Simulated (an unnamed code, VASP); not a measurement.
## One calculation of PbSe, two programs

The input POSCAR:

```
PbSe
1.0
    3.5866824645      0.0000000000      0.0000000000
    0.0000000000      3.5866824645      0.0000000000
    0.0000000000      0.0000000000      4.7011159445
Pb Se
1 1
Direct
    0.5000000000      0.5000000000      0.5000000000
    0.0000000000      0.0000000000      0.0000000000
```

INCAR.step1

```
SYSTEM = PbSe
  PREC = Accurate
  ENCUT = 600
  ISMEAR = 0
  SIGMA = 0.1
  LREAL = .False.
  LASPH = .True.
  NELM = 80
  GGA = PE
  ALGO = Normal
  EDIFF = 1E-4
  LWAVE = .True.
  LCHARG = .False.
```

The input INCAR.step2:

```
SYSTEM = PbSe
  PREC = Accurate
  ENCUT = 600
  EDIFF = 1E-7
  ISMEAR = 0
  SIGMA = 0.1
  LREAL = .False.
  LASPH = .True.
  NELM = 80
  ALGO = Normal
  ISIF = 3
  LWAVE = .False.
  LCHARG = .False.
  METAGGA = R2SCAN
  LMIXTAU = .True.
  IBRION = 2
  NSW = 90
  EDIFFG = -0.04
  ISTART = 1
```

The input KPOINTS:

```
Automatic mesh
0
Gamma
  6 6 4
  0 0 0
```

Input for the unnamed code:

```yaml
crystal:
  lattice:
    - [3.5866824645, 0.0, 0.0]
    - [0.0, 3.5866824645, 0.0]
    - [0.0, 0.0, 4.7011159445]
  atoms:
    - { symbol: Pb, position: [0.5, 0.5, 0.5] }
    - { symbol: Se, position: [0.0, 0.0, 0.0] }
basis:
  ecutwfc: 500
kpoints:
  mp_grid: { grid: [6, 6, 4] }
hamiltonian:
  xc: r2scan
scf:
  occupations: { method: gaussian, width: 0.1 }
  lower_state_search: "off"
output:
  forces: true
  stress: true
  eigenvalues: true
relax:
  adjacent_minimum: "off"
  f_tol: 0.04
  max_steps: 70
  cell: { stress_tol: 0.4 }
```

Alike in both runs: task relaxation of cell and atoms; functional r2SCAN; k mesh 6 × 6 × 4; occupations gaussian, width 0.1 eV; no spin polarisation.

```csv
,VASP,unnamed code
version,VASP 6.6.1,unnamed code
potentials or method,"VASP PAW PBE potentials, release 64 (Pb_d, Se)","scalar-relativistic, plane waves, PAW"
plane-wave cutoff (eV),600,500
valence electrons in the cell,20,30
```

VASP gave:

| Quantity | Value |
| --- | --- |
| gap on the k mesh at the Fermi level, each at its own relaxed structure (eV) | none |
| relaxed volume (Å³/atom) | 26.83 |
| relaxed length of the cell vector where the two differ most in proportion (Å) | 3.801 |

Problem. Estimate the unnamed code's values.

Solution. gap on the k mesh at the Fermi level, each at its own relaxed structure (eV): none; relaxed volume (Å³/atom): 26.64; relaxed length of the cell vector where the two differ most in proportion (Å): 3.782.

VASP's potentials were made for PBE, not for r2SCAN. A gap of «none» marks a metal or a gap that the smearing closes. VASP's potentials hold 20 valence electrons a cell and the unnamed code's 30, so a difference there can come from the potentials and not from the codes.

Spin-orbit coupling is off throughout.

How long it took:

- unnamed code: 45 s of wall time on 1 thread of an Arm Neoverse V1, started by `dft run input.yaml --threads 1 --pin off --max-ram 2560MiB --backend cpu --events-out ev --progress --plain --runs-dir out`.

Each time is that of a single run on a host shared with other jobs, which can slow it. The unnamed code's time covers its whole relaxation, of 6 steps. The unnamed code was a development build.
